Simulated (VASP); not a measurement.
# MgO (Fm-3m) in VASP: a series of runs

Runs on MgO. Level: PBE. Tasks: single point.

Everything below comes from runs of VASP 6.6.1. Logs are shortened: lines on timing, memory, paths and dates and some standing lists are left out, and cuts for length are marked.

## Step 1: The cell of the first run

Symmetry: Fm-3m, No. 225, cubic system. The conventional cell has a = 4.908 Å, b = 4.908 Å, c = 4.908 Å, α = 90.00°, β = 90.00°, γ = 90.00°. Within 3.2 Å of Mg (site symmetry m-3m) lie 6 O at 2.45 Å. O (site symmetry m-3m) has 6 Mg at 2.45 Å within 3.2 Å.

## Step 2: Single point, PBE (Te replaced by O, lengths x 0.845, strained)

The input, INCAR:

```
SYSTEM = MgO
  PREC = Accurate
  ENCUT = 600
  EDIFF = 1E-6
  ISMEAR = 0
  SIGMA = 0.1
  LREAL = .False.
  LASPH = .True.
  NELM = 120
  ALGO = Normal
  ISIF = 2
  LWAVE = .False.
  LCHARG = .False.
  GGA = PE
  NBANDS = 11
  GGA_COMPAT = .False.
```

The input, KPOINTS:

```
regular mesh
0
Gamma
  6 6 6
  0 0 0
```

The input, POSCAR:

```
MgO
1.0
    0.0000000000      2.4540975149      2.4540975149
    2.4540975149      0.0000000000      2.4540975149
    2.4540975149      2.4540975149      0.0000000000
Mg O
1 1
Direct
    0.0000000000      0.0000000000      0.0000000000
    0.5000000000      0.5000000000      0.5000000000
```

Potentials or basis: VASP PAW PBE potentials, release 64 (Mg, O).

Launch:

```bash
$ cat potpaw_PBE.64/Mg/POTCAR potpaw_PBE.64/O/POTCAR > POTCAR
$ mpirun -np 1 vasp_std > vasp.out
```

OUTCAR:

```text
SYSTEM = MgO
   PREC = Accurate
   ENCUT = 600
   EDIFF = 1E-6
   ISMEAR = 0
   LREAL = .False.
   LASPH = .True.
   NELM = 120
   ISIF = 2
   GGA = PE

 ion  position               nearest neighbor table
   1  0.000  0.000  0.000-   2 2.45   2 2.45   2 2.45   2 2.45   2 2.45   2 2.45
   2  0.500  0.500  0.500-   1 2.45   1 2.45   1 2.45   1 2.45   1 2.45   1 2.45

  LATTYP: Found a face centered cubic cell.
 ALAT       =     4.9081950298

  Lattice vectors:

 A1 = (   0.0000000000,   2.4540975149,   2.4540975149)
 A2 = (   2.4540975149,   0.0000000000,   2.4540975149)
 A3 = (   2.4540975149,   2.4540975149,   0.0000000000)

Analysis of symmetry for initial positions (statically):
=====================================================================
 Subroutine PRICEL returns:
 Original cell was already a primitive cell.

 Routine SETGRP: Setting up the symmetry group for a
 face centered cubic supercell.

 Subroutine GETGRP returns: Found 48 space group operations
 (whereof 48 operations were pure point group operations)
 out of a pool of 48 trial point group operations.

The static configuration has the point symmetry O_h .

Analysis of symmetry for dynamics (positions and initial velocities):
=====================================================================
 Subroutine PRICEL returns:
 Original cell was already a primitive cell.

 Routine SETGRP: Setting up the symmetry group for a
 face centered cubic supercell.

 Subroutine GETGRP returns: Found 48 space group operations
 (whereof 48 operations were pure point group operations)
 out of a pool of 48 trial point group operations.

The dynamic configuration has the point symmetry O_h .

 Subroutine INISYM returns: Found 48 space group operations
 (whereof 48 operations are pure point group operations),
 and found     1 'primitive' translations

----------------------------------------------------------------------------------------

                                     Primitive cell

  volume of cell :      29.5601

  direct lattice vectors                    reciprocal lattice vectors
     0.000000000  2.454097515  2.454097515    -0.203740885  0.203740885  0.203740885
     2.454097515  0.000000000  2.454097515     0.203740885 -0.203740885  0.203740885
     2.454097515  2.454097515  0.000000000     0.203740885  0.203740885 -0.203740885

  length of vectors
     3.470617989  3.470617989  3.470617989     0.352889565  0.352889565  0.352889565

  position of ions in fractional coordinates (direct lattice)
     0.000000000  0.000000000  0.000000000
     0.500000000  0.500000000  0.500000000

  ion indices of the primitive-cell ions
   primitive index   ion index
                 1           1
                 2           2

----------------------------------------------------------------------------------------

 KPOINTS: regular mesh

Automatic generation of k-mesh.
 Grid dimensions read from file:
 generate k-points for:    6    6    6

 Generating k-lattice:

  Cartesian coordinates                     Fractional coordinates (reciprocal lattice)
    -0.033956814  0.033956814  0.033956814     0.166666667  0.000000000  0.000000000
     0.033956814 -0.033956814  0.033956814     0.000000000  0.166666667  0.000000000
     0.033956814  0.033956814 -0.033956814     0.000000000  0.000000000  0.166666667

  Length of vectors
     0.058814927  0.058814927  0.058814927

  Shift w.r.t. Gamma in fractional coordinates (k-lattice)
     0.000000000  0.000000000  0.000000000

 Subroutine IBZKPT returns following result:
 ===========================================

 Found     16 irreducible k-points:

 Following reciprocal coordinates:
            Coordinates               Weight
  0.000000  0.000000  0.000000      1.000000
  0.166667  0.000000  0.000000      8.000000
  0.333333  0.000000  0.000000      8.000000
  0.500000  0.000000  0.000000      4.000000
  0.166667  0.166667  0.000000      6.000000
  0.333333  0.166667  0.000000     24.000000
[... 8 lines left out ...]
 -0.333333  0.333333  0.166667     24.000000
 -0.333333  0.500000  0.166667     12.000000
   k-points           NKPTS =     16   k-points in BZ     NKDIM =     16   number of bands    NBANDS=     11
   number of dos      NEDOS =    301   number of ions     NIONS =      2
   total plane-waves  NPLWV =  21952
   dimension x,y,z NGX =    28 NGY =   28 NGZ =   28
   dimension x,y,z NGXF=    56 NGYF=   56 NGZF=   56
   ions per type =               1   1
   NGX,Y,Z   is equivalent  to a cutoff of  13.41, 13.41, 13.41 a.u.
   NGXF,Y,Z  is equivalent  to a cutoff of  26.82, 26.82, 26.82 a.u.
 SYSTEM =  MgO
   PREC   = accura    normal or accurate (medium, high low for compatibility)
   ISTART =      0    job   : 0-new  1-cont  2-samecut
   ICHARG =      2    charge: 1-file 2-atom 10-const
   ISPIN  =      1    spin polarized calculation?
   LNONCOLLINEAR =      F non collinear calculations
   LSORBIT =      F    spin-orbit coupling
   LASPH  =      T    aspherical Exc in radial PAW
   ENCUT  =  600.0 eV  44.10 Ry    6.64 a.u.   6.93  6.93  6.93*2*pi/ulx,y,z
   NELM   =    120;   NELMIN=  2; NELMDL= -5     # of ELM steps
   EDIFF  = 0.1E-05   stopping-criterion for ELM
   LREAL  =      F    real-space projection
   EDIFFG = 0.1E-04   stopping-criterion for IOM
   NSW    =      0    number of steps for IOM
   IBRION =     -1    ionic relax: 0-MD 1-quasi-New 2-CG
   NFREE  =      0    steps in history (QN), initial steepest desc. (CG)
   ISIF   =      2    stress and relaxation
   ISYM   =      2    0-nonsym 1-usesym 2-fastsym
   POTIM  = 0.5000    time-step for ionic-motion
   TEBEG  =    0.0;   TEEND  =   0.0 temperature during run
   PSTRESS=    0.0 pullay stress
   NELECT =       8.0000    total number of electrons
   NUPDOWN=      -1.0000    fix difference up-down
   EMIN   =  10.00;   EMAX   =-10.00  energy-range for DOS
   EFERMI =   0.00;   METHOD = LEGACY
   ISMEAR =     0;   SIGMA  =   0.10  broadening in eV -4-tet -1-fermi 0-gaus
   EFERMI_NEDOS =   21; number of points for ismear=-14 and -15
   IALGO  =     38    algorithm
   IMIX   =      4    mixing-type and parameters
     AMIX     =   0.40;   BMIX     =  1.00
     AMIX_MAG =   1.60;   BMIX_MAG =  1.00
  volume/ion in A,a.u.               =      14.78        99.74
  Fermi-wavevector in a.u.,A,eV,Ry     =   1.058936  2.001099 15.256829  1.121345
  Thomas-Fermi vector in A             =   2.194263
   LORBIT       =      0    0 simple, 1 ext, 2 COOP (PROOUT), +10 PAW based schemes
   GGA     = PE    functional components
   LHFCALC =     F    Hartree Fock is set to
   AEXX    =    0.0000 exact exchange contribution
   IVDW    =     0    specifies the selected vdW correction
   LEPSILON=     F    determine dielectric tensor
   LRPA    =     F    only Hartree local field effects (RPA)
 non-spin polarized calculation
 Gauss-broadening in eV      SIGMA  =   0.10
  energy-cutoff  :      600.00
  volume of cell :       29.56
 maximum number of plane-waves:      1002
   NGX = 13   NGY = 13   NGZ = 13

 number of electron       8.0000004 magnetization

 Free energy of the ion-electron system (eV)
  ---------------------------------------------------
  ext. energy  EPLUGINS =         0.00000000
  ---------------------------------------------------
  free energy    TOTEN  =       -10.65229990 eV

  energy without entropy =      -10.65229990  energy(sigma->0) =      -10.65229990

 E-fermi :   0.9312     XC(G=0):  -9.1072

 val. band max:        0.4817740636   @ k =   0.0000   0.0000   0.0000
 cond. band min:       1.8772654496   @ k =   0.0000   0.0000   0.0000
 fundamental gap:      1.3954913861
 Fermi energy:         0.9312099574

 k-point     1 :       0.0000    0.0000    0.0000
  band No.  band energies     occupation
      1     -15.0563      2.00000
      2       0.4818      2.00000
      3       0.4818      2.00000
      4       0.4818      2.00000
      5       1.8773      0.00000
      6      13.6653      0.00000
      7      13.6653      0.00000
      8      13.6653      0.00000
      9      16.5676      0.00000
     10      16.9663      0.00000
     11      16.9663      0.00000

 k-point     2 :       0.1667    0.0000    0.0000
  band No.  band energies     occupation
      1     -14.9470      2.00000
      2      -0.7586      2.00000
      3       0.4046      2.00000
      4       0.4046      2.00000
      5       3.3036      0.00000
      6      11.3915      0.00000
      7      13.6657      0.00000
      8      13.6657      0.00000
      9      15.8623      0.00000
     10      15.8623      0.00000
     11      16.3765      0.00000

 k-point     3 :       0.3333    0.0000    0.0000
  band No.  band energies     occupation
      1     -14.7169      2.00000
      2      -2.0252      2.00000
      3       0.2578      2.00000
      4       0.2578      2.00000
      5       5.0348      0.00000
      6       9.2831      0.00000
      7      12.9094      0.00000
      8      12.9094      0.00000
      9      15.7090      0.00000
     10      16.7701      0.00000
     11      16.7701      0.00000

 k-point     4 :       0.5000    0.0000    0.0000
  band No.  band energies     occupation
      1     -14.5953      2.00000
      2      -2.5123      2.00000
      3       0.1879      2.00000
      4       0.1879      2.00000
      5       5.8765      0.00000
      6       8.4260      0.00000
      7      12.5069      0.00000
      8      12.5069      0.00000
      9      15.5490      0.00000
     10      17.7151      0.00000
     11      17.7151      0.00000
[... 127 lines left out ...]
 k-point    14 :       0.5000    0.3333    0.1667
  band No.  band energies     occupation
      1     -14.5800      2.00000
      2      -1.8390      2.00000
      3      -0.5953      2.00000
      4      -0.0778      2.00000
      5       6.5415      0.00000
      6       9.3602      0.00000
      7       9.6593      0.00000
      8      12.5504      0.00000
      9      15.1652      0.00000
     10      17.9454      0.00000
     11      20.9313      0.00000

 k-point    15 :      -0.3333    0.3333    0.1667
  band No.  band energies     occupation
      1     -14.5045      2.00000
      2      -1.7725      2.00000
      3      -0.9784      2.00000
      4      -0.2438      2.00000
      5       8.0329      0.00000
      6       8.0540      0.00000
      7       9.6018      0.00000
      8      11.9773      0.00000
      9      16.2903      0.00000
     10      17.0187      0.00000
     11      21.1439      0.00000

 k-point    16 :      -0.3333    0.5000    0.1667
  band No.  band energies     occupation
      1     -14.4764      2.00000
      2      -1.6771      2.00000
      3      -0.8443      2.00000
      4      -0.5623      2.00000
      5       7.3290      0.00000
      6       9.0079      0.00000
      7       9.3124      0.00000
      8      11.6086      0.00000
      9      15.0742      0.00000
     10      19.4449      0.00000
     11      19.5878      0.00000

------------------------ aborting loop because EDIFF is reached ----------------------------------------

  FORCE on cell =-STRESS in cart. coord.  units (eV):
  Direction    XX          YY          ZZ          XY          YZ          ZX
  --------------------------------------------------------------------------------------
  -------------------------------------------------------------------------------------
  Total       -5.0150447     -5.0150447     -5.0150447     -0.0000000     -0.0000000     -0.0000000
  in kB     -271.8190886   -271.8190886   -271.8190886     -0.0000000     -0.0000000     -0.0000000
  external PRESSURE =    -271.8190886 kB  Pullay stress =       0.0000000 kB

 VOLUME and BASIS-vectors are now :
 -----------------------------------------------------------------------------
  energy-cutoff  :      600.00
  volume of cell :       29.56
      direct lattice vectors                 reciprocal lattice vectors
     0.000000000  2.454097515  2.454097515    -0.203740885  0.203740885  0.203740885
     2.454097515  0.000000000  2.454097515     0.203740885 -0.203740885  0.203740885
     2.454097515  2.454097515  0.000000000     0.203740885  0.203740885 -0.203740885

 POSITION                                       TOTAL-FORCE (eV/Angst)
 -----------------------------------------------------------------------------------
      0.00000      0.00000      0.00000        -0.000000      0.000000     -0.000000
      2.45410      2.45410      2.45410         0.000000     -0.000000      0.000000
 -----------------------------------------------------------------------------------
    total drift:                                0.000000      0.000000      0.000000

  FREE ENERGIE OF THE ION-ELECTRON SYSTEM (eV)
  ---------------------------------------------------
  free  energy   TOTEN  =       -10.6522998963 eV

  energy  without entropy=      -10.6522998963  energy(sigma->0) =      -10.65229990
```

Wall time 6.7 s (1 thread of Intel Xeon 8259CL, shared host); peak memory 0.15 GiB.

Results:

```yaml
Free_energy: -10.6523 eV
Pressure: -27.2 GPa
Band_gap_on_the_k_mesh: 1.40 eV
```

Caveat: the cell differs from its parent crystal (Te replaced by O, lengths x 0.845, strained); the cell stands under tension.

## Step 3: Single point, PBE (Te replaced by O, lengths x 0.845, strained)

INCAR: that of step 2 with these lines changed.

```diff
@@ -5,3 +5,3 @@
   ISMEAR = 0
-  SIGMA = 0.1
+  SIGMA = 0.02
   LREAL = .False.
```

The input, KPOINTS:

```
regular mesh
0
Gamma
  10 10 10
  0 0 0
```

POSCAR is that of step 2.

Potentials or basis: VASP PAW PBE potentials, release 64 (Mg, O).

Launch:

```bash
$ cat potpaw_PBE.64/Mg/POTCAR potpaw_PBE.64/O/POTCAR > POTCAR
$ mpirun -np 1 vasp_std > vasp.out
```

It took 10 s on 1 thread of Intel Xeon 8259CL, shared host; peak memory 0.16 GiB.

Results (log left out):

```
Free energy            : -10.6533 eV
Pressure               : -27.2 GPa
Band gap on the k mesh : 1.40 eV
```

Levels at points of the mesh, in eV from the valence-band top:
| k point | band 1 | band 2 | band 3 | band 4 | band 5 | band 6 | band 7 | band 8 | band 9 |
| --- | --- | --- | --- | --- | --- | --- | --- | --- | --- |
| (0.00, 0.00, 0.00) | -15.54 | 0.00 | 0.00 | 0.00 | 1.40 | 13.19 | 13.19 | 13.19 | 16.09 |
| (0.50, 0.00, 0.00) | -15.08 | -2.99 | -0.29 | -0.29 | 5.40 | 7.95 | 12.03 | 12.03 | 15.07 |
| (0.50, 0.50, 0.00) | -14.97 | -2.51 | -0.82 | -0.82 | 5.78 | 8.28 | 8.94 | 13.00 | 13.00 |

Caveat: the cell differs from its parent crystal (Te replaced by O, lengths x 0.845, strained); the cell stands under tension.
